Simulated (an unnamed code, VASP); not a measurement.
## One calculation of Sr3Al2O, two programs

```xyz
6
Lattice="4.9395 0.0000 0.0000 -2.4698 4.2777 0.0000 0.0000 0.0000 6.4214" Properties=species:S:1:pos:R:3 pbc="T T T"
Sr    0.0000    0.0000    1.7685
Sr    0.0000    0.0000    4.6529
Sr    0.0000    2.8518    3.2107
Al    2.4698    1.4259    4.7239
Al    2.4698    1.4259    1.6975
O     0.0000    0.0000    0.0000
```

Alike in both runs: task relaxation of cell and atoms; functional PBE; k mesh 6 × 6 × 4; occupations gaussian, width 0.1 eV; no spin polarisation.

|  | VASP | unnamed code |
| --- | --- | --- |
| version | VASP 6.6.1 | unnamed code |
| potentials or method | VASP PAW PBE potentials, release 64 (Sr_sv, Al, O), cutoff 600 eV | scalar-relativistic, plane waves, PAW |
| valence electrons in the cell | 42 | 42 |

|  | VASP | unnamed code | unnamed code less VASP |
| --- | --- | --- | --- |
| gap on the k mesh at the Fermi level, each at its own relaxed structure (eV) | none | none | - |
| relaxed volume (Å³/atom) | 42.03 | 44.30 | +2.274 |
| relaxed cell length with the largest relative difference (Å) | 9.562 | 10.566 | +1.0037 |

A gap of «none» marks a metal or a gap that the smearing closes. One of these differences is far larger than is usual between the two programs; its cause wasn't traced.

Noted on VASP's run: the volume moved by over 15 %.

Cost of the runs:

- unnamed code: 8.1 min of wall time on 1 thread of an Intel Xeon at 2.5 GHz (Skylake/Cascade Lake), started by `dft run input.yaml --threads 1 --pin off --max-ram 2560MiB --backend cpu --events-out ev --progress --plain --runs-dir out`.

Each time is that of a single run on a host shared with other jobs, which can slow it. The unnamed code's time covers its whole relaxation, of 22 steps. The unnamed code was a development build.
